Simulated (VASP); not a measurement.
# Bi2Te2Se (single layer cut from the bulk crystal) in VASP: single point with PBE

Aim: the single point of Bi2Te2Se (single layer cut from the bulk crystal) with PBE.

All numbers are computed with VASP 6.6.1; they aren't measurements. Logs are shortened: lines on timing, memory, paths and dates and some standing lists are left out, and cuts for length are marked.

## (1) The cell of the first run

The cell holds a slab with vacuum, 5 atoms: a = 4.322 Å, b = 4.322 Å, c = 20.224 Å, α = 90.00°, β = 90.00°, γ = 120.00°.

## (2) Single point, PBE

INCAR reads:

```
ALGO = Normal ; EDIFF = 1E-6
ENCUT = 400 ; GGA = PE
GGA_COMPAT = F ; ISIF = 2
ISMEAR = 0 ; LASPH = T
LCHARG = T ; LELF = T
LREAL = F ; LVHAR = T
LWAVE = F ; NBANDS = 32
NELM = 120 ; NELMDL = -8
PREC = Accurate ; SIGMA = 0.05
```

KPOINTS reads:

```
k-points
0
Gamma
  18 18 1
```

POSCAR reads:

```
Bi2Te2Se
1.0
    4.3219375200      0.0000000000      0.0000000000
   -2.1609687600      3.7429076900      0.0000000000
    0.0000000000      0.0000000000     20.2239031300
Bi Te Se
2 2 1
Direct
    0.6666666700      0.3333333300      0.4083160100
    0.3333333300      0.6666666700      0.5916839900
    0.3333333300      0.6666666700      0.3214018600
    0.6666666700      0.3333333300      0.6785981400
    0.0000000000      0.0000000000      0.5000000000
```

Potentials or basis: VASP PAW PBE potentials, release 64 (Bi_d, Te, Se).

Started as:

```bash
$ cat potpaw_PBE.64/Bi_d/POTCAR potpaw_PBE.64/Te/POTCAR potpaw_PBE.64/Se/POTCAR > POTCAR
$ mpirun -np 1 vasp_std > vasp.out
```

OUTCAR:

```text
EDIFF = 1E-6
   ENCUT = 400
   GGA = PE
   ISIF = 2
   ISMEAR = 0
   LASPH = T
   LREAL = F
   NELM = 120
   NELMDL = -8
   PREC = Accurate

 ion  position               nearest neighbor table
   1  0.667  0.333  0.408-   3 3.05   3 3.05   3 3.05   5 3.11   5 3.11   5 3.11
   2  0.333  0.667  0.592-   4 3.05   4 3.05   4 3.05   5 3.11   5 3.11   5 3.11
   3  0.333  0.667  0.321-   1 3.05   1 3.05   1 3.05
   4  0.667  0.333  0.679-   2 3.05   2 3.05   2 3.05
   5  0.000  0.000  0.500-   1 3.11   2 3.11   1 3.11   2 3.11   1 3.11   2 3.11

  LATTYP: Found a hexagonal cell.
 ALAT       =     4.3219375200
 C/A-ratio  =     4.6793603647

  Lattice vectors:

 A1 = (   4.3219375200,   0.0000000000,   0.0000000000)
 A2 = (  -2.1609687600,   3.7429076900,   0.0000000000)
 A3 = (   0.0000000000,   0.0000000000,  20.2239031300)

Analysis of symmetry for initial positions (statically):
=====================================================================
 Subroutine PRICEL returns:
 Original cell was already a primitive cell.

 Routine SETGRP: Setting up the symmetry group for a
 hexagonal supercell.

 Subroutine GETGRP returns: Found 12 space group operations
 (whereof 12 operations were pure point group operations)
 out of a pool of 24 trial point group operations.

The static configuration has the point symmetry D_3d.

Analysis of symmetry for dynamics (positions and initial velocities):
=====================================================================
 Subroutine PRICEL returns:
 Original cell was already a primitive cell.

 Routine SETGRP: Setting up the symmetry group for a
 hexagonal supercell.

 Subroutine GETGRP returns: Found 12 space group operations
 (whereof 12 operations were pure point group operations)
 out of a pool of 24 trial point group operations.

The dynamic configuration has the point symmetry D_3d.

 Subroutine INISYM returns: Found 12 space group operations
 (whereof 12 operations are pure point group operations),
 and found     1 'primitive' translations

----------------------------------------------------------------------------------------

                                     Primitive cell

  volume of cell :     327.1543

  direct lattice vectors                    reciprocal lattice vectors
     4.321937520  0.000000000  0.000000000     0.231377709  0.133585982  0.000000000
    -2.160968760  3.742907690  0.000000000     0.000000000  0.267171964  0.000000000
     0.000000000  0.000000000 20.223903130     0.000000000  0.000000000  0.049446439

  length of vectors
     4.321937520  4.321937524 20.223903130     0.267171965  0.267171964  0.049446439

  position of ions in fractional coordinates (direct lattice)
     0.666666670  0.333333330  0.408316010
     0.333333330  0.666666670  0.591683990
     0.333333330  0.666666670  0.321401860
     0.666666670  0.333333330  0.678598140
     0.000000000  0.000000000  0.500000000

  ion indices of the primitive-cell ions
   primitive index   ion index
                 1           1
                 2           2
                 3           3
                 4           4
                 5           5

----------------------------------------------------------------------------------------

 KPOINTS: k-points

Automatic generation of k-mesh.
 Grid dimensions read from file:
 generate k-points for:   18   18    1

 Generating k-lattice:

  Cartesian coordinates                     Fractional coordinates (reciprocal lattice)
     0.012854317  0.007421443  0.000000000     0.055555556  0.000000000  0.000000000
     0.000000000  0.014842887  0.000000000     0.000000000  0.055555556  0.000000000
     0.000000000  0.000000000  0.049446439     0.000000000  0.000000000  1.000000000

  Length of vectors
     0.014842887  0.014842887  0.049446439

  Shift w.r.t. Gamma in fractional coordinates (k-lattice)
     0.000000000  0.000000000  0.000000000

 Subroutine IBZKPT returns following result:
 ===========================================

 Found     37 irreducible k-points:

 Following reciprocal coordinates:
            Coordinates               Weight
  0.000000  0.000000  0.000000      1.000000
  0.055556  0.000000  0.000000      6.000000
  0.111111  0.000000  0.000000      6.000000
  0.166667 -0.000000  0.000000      6.000000
  0.222222  0.000000  0.000000      6.000000
  0.277778  0.000000  0.000000      6.000000
[... 16 lines left out ...]
  0.333333  0.111111  0.000000     12.000000
  0.388889  0.111111  0.000000     12.000000
 [... further k-points ...]
   k-points           NKPTS =     37   k-points in BZ     NKDIM =     37   number of bands    NBANDS=     32
   number of dos      NEDOS =    301   number of ions     NIONS =      5
   total plane-waves  NPLWV = 109760
   dimension x,y,z NGX =    28 NGY =   28 NGZ =  140
   dimension x,y,z NGXF=    56 NGYF=   56 NGZF=  280
   ions per type =               2   2   1
   NGX,Y,Z   is equivalent  to a cutoff of  10.77, 10.77, 11.51 a.u.
   NGXF,Y,Z  is equivalent  to a cutoff of  21.54, 21.54, 23.02 a.u.
 SYSTEM =  unknown system
   PREC   = accura    normal or accurate (medium, high low for compatibility)
   ISTART =      0    job   : 0-new  1-cont  2-samecut
   ICHARG =      2    charge: 1-file 2-atom 10-const
   ISPIN  =      1    spin polarized calculation?
   LNONCOLLINEAR =      F non collinear calculations
   LSORBIT =      F    spin-orbit coupling
   LASPH  =      T    aspherical Exc in radial PAW
   ENCUT  =  400.0 eV  29.40 Ry    5.42 a.u.   7.05  7.05 32.98*2*pi/ulx,y,z
   NELM   =    120;   NELMIN=  2; NELMDL= -8     # of ELM steps
   EDIFF  = 0.1E-05   stopping-criterion for ELM
   LREAL  =      F    real-space projection
   EDIFFG = 0.1E-04   stopping-criterion for IOM
   NSW    =      0    number of steps for IOM
   IBRION =     -1    ionic relax: 0-MD 1-quasi-New 2-CG
   NFREE  =      0    steps in history (QN), initial steepest desc. (CG)
   ISIF   =      2    stress and relaxation
   ISYM   =      2    0-nonsym 1-usesym 2-fastsym
   POTIM  = 0.5000    time-step for ionic-motion
   TEBEG  =    0.0;   TEEND  =   0.0 temperature during run
   PSTRESS=    0.0 pullay stress
   NELECT =      48.0000    total number of electrons
   NUPDOWN=      -1.0000    fix difference up-down
   EMIN   =  10.00;   EMAX   =-10.00  energy-range for DOS
   EFERMI =   0.00;   METHOD = LEGACY
   ISMEAR =     0;   SIGMA  =   0.05  broadening in eV -4-tet -1-fermi 0-gaus
   EFERMI_NEDOS =   21; number of points for ismear=-14 and -15
   IALGO  =     38    algorithm
   IMIX   =      4    mixing-type and parameters
     AMIX     =   0.40;   BMIX     =  1.00
     AMIX_MAG =   1.60;   BMIX_MAG =  1.00
  volume/ion in A,a.u.               =      65.43       441.55
  Fermi-wavevector in a.u.,A,eV,Ry     =   0.863451  1.631686 10.143792  0.745548
  Thomas-Fermi vector in A             =   1.981403
   LORBIT       =      0    0 simple, 1 ext, 2 COOP (PROOUT), +10 PAW based schemes
   GGA     = PE    functional components
   LHFCALC =     F    Hartree Fock is set to
   AEXX    =    0.0000 exact exchange contribution
   IVDW    =     0    specifies the selected vdW correction
   LEPSILON=     F    determine dielectric tensor
   LRPA    =     F    only Hartree local field effects (RPA)
 non-spin polarized calculation
 Gauss-broadening in eV      SIGMA  =   0.05
  energy-cutoff  :      400.00
  volume of cell :      327.15
 maximum number of plane-waves:      5973
   NGX = 15   NGY = 15   NGZ = 65

 number of electron      47.9999987 magnetization

 Free energy of the ion-electron system (eV)
  ---------------------------------------------------
  ext. energy  EPLUGINS =         0.00000000
  ---------------------------------------------------
  free energy    TOTEN  =       -19.05477932 eV

  energy without entropy =      -19.05477932  energy(sigma->0) =      -19.05477932

 E-fermi :   0.0384     XC(G=0):  -5.1931

 val. band max:       -0.2487135521   @ k =   0.0556   0.0556   0.0000
 cond. band min:       0.6024508626   @ k =   0.0000   0.0000   0.0000
 fundamental gap:      0.8511644147
 Fermi energy:         0.0383727147

 k-point     1 :       0.0000    0.0000    0.0000
  band No.  band energies     occupation
      1     -22.8170      2.00000
      2     -22.8170      2.00000
      3     -22.8150      2.00000
      4     -22.8150      2.00000
      5     -22.8068      2.00000
      6     -22.8051      2.00000
[... 24 lines left out ...]
     31       4.6282      0.00000
     32       4.8709      0.00000

 k-point     2 :       0.0556    0.0000    0.0000
  band No.  band energies     occupation
      1     -22.8172      2.00000
      2     -22.8165      2.00000
      3     -22.8151      2.00000
      4     -22.8145      2.00000
      5     -22.8065      2.00000
      6     -22.8050      2.00000
[... 24 lines left out ...]
     31       4.6765      0.00000
     32       4.8920      0.00000

 k-point     3 :       0.1111    0.0000    0.0000
  band No.  band energies     occupation
      1     -22.8178      2.00000
      2     -22.8155      2.00000
      3     -22.8151      2.00000
      4     -22.8131      2.00000
      5     -22.8059      2.00000
      6     -22.8049      2.00000
[... 24 lines left out ...]
     31       4.7968      0.00000
     32       4.9518      0.00000

 k-point     4 :       0.1667   -0.0000    0.0000
  band No.  band energies     occupation
      1     -22.8190      2.00000
      2     -22.8164      2.00000
      3     -22.8131      2.00000
      4     -22.8111      2.00000
      5     -22.8062      2.00000
      6     -22.8047      2.00000
[... 24 lines left out ...]
     31       4.9578      0.00000
     32       4.9706      0.00000

 k-point     5 :       0.2222    0.0000    0.0000
  band No.  band energies     occupation
      1     -22.8207      2.00000
      2     -22.8175      2.00000
      3     -22.8108      2.00000
      4     -22.8088      2.00000
      5     -22.8076      2.00000
      6     -22.8043      2.00000
[... 584 lines left out ...]
     31       4.7683      0.00000
     32       5.4810      0.00000

 k-point    22 :       0.2778    0.1111    0.0000
  band No.  band energies     occupation
      1     -22.8233      2.00000
      2     -22.8194      2.00000
      3     -22.8097      2.00000
      4     -22.8091      2.00000
      5     -22.8066      2.00000
      6     -22.8057      2.00000
[... 24 lines left out ...]
     31       4.5667      0.00000
     32       5.7300      0.00000

 k-point    23 :       0.3333    0.1111    0.0000
  band No.  band energies     occupation
      1     -22.8248      2.00000
      2     -22.8204      2.00000
      3     -22.8105      2.00000
      4     -22.8092      2.00000
      5     -22.8065      2.00000
      6     -22.8050      2.00000
[... 24 lines left out ...]
     31       4.4350      0.00000
     32       5.7890      0.00000

 k-point    24 :       0.3889    0.1111    0.0000
  band No.  band energies     occupation
      1     -22.8258      2.00000
      2     -22.8211      2.00000
      3     -22.8110      2.00000
      4     -22.8093      2.00000
      5     -22.8068      2.00000
      6     -22.8044      2.00000
[... 24 lines left out ...]
     31       4.3494      0.00000
     32       5.8266      0.00000

 [... further k-points ...]
[... 5 lines left out ...]
  --------------------------------------------------------------------------------------
  -------------------------------------------------------------------------------------
  Total        0.6998763      0.6998763      0.7561954      0.0000000      0.0000000      0.0000000
  in kB        3.4275142      3.4275142      3.7033269      0.0000000      0.0000000      0.0000000
  external PRESSURE =       3.5194518 kB  Pullay stress =       0.0000000 kB

 VOLUME and BASIS-vectors are now :
 -----------------------------------------------------------------------------
  energy-cutoff  :      400.00
  volume of cell :      327.15
      direct lattice vectors                 reciprocal lattice vectors
     4.321937520  0.000000000  0.000000000     0.231377709  0.133585982  0.000000000
    -2.160968760  3.742907690  0.000000000     0.000000000  0.267171964  0.000000000
     0.000000000  0.000000000 20.223903130     0.000000000  0.000000000  0.049446439

 POSITION                                       TOTAL-FORCE (eV/Angst)
 -----------------------------------------------------------------------------------
      2.16097      1.24764      8.25774        -0.000000      0.000000      0.007745
     -0.00000      2.49527     11.96616        -0.000000      0.000000     -0.007745
     -0.00000      2.49527      6.50000        -0.000000      0.000000     -0.117687
      2.16097      1.24764     13.72390         0.000000      0.000000      0.117687
      0.00000      0.00000     10.11195        -0.000000      0.000000      0.000000
 -----------------------------------------------------------------------------------
    total drift:                                0.000000     -0.000000      0.000000

  FREE ENERGIE OF THE ION-ELECTRON SYSTEM (eV)
  ---------------------------------------------------
  free  energy   TOTEN  =       -19.0547793185 eV

  energy  without entropy=      -19.0547793185  energy(sigma->0) =      -19.05477932
```

Run time: 8.5 min. Hardware: 1 thread of Intel Xeon 6975P-C, shared host; peak memory 0.49 GiB.

Results:

- Free energy: -19.0548 eV
- Largest force: 0.118 eV/Å
- Band gap on the k mesh: 0.85 eV, indirect (least direct gap 1.21 eV)

Forces in eV/Å, atoms in the order of the input:
```
Bi   0.000  0.000  0.008
Bi   0.000  0.000 -0.008
Te   0.000  0.000 -0.118
Te   0.000  0.000  0.118
Se   0.000  0.000  0.000
```

Caveat: spin-orbit coupling is left out, which moves the levels of the heavy elements.
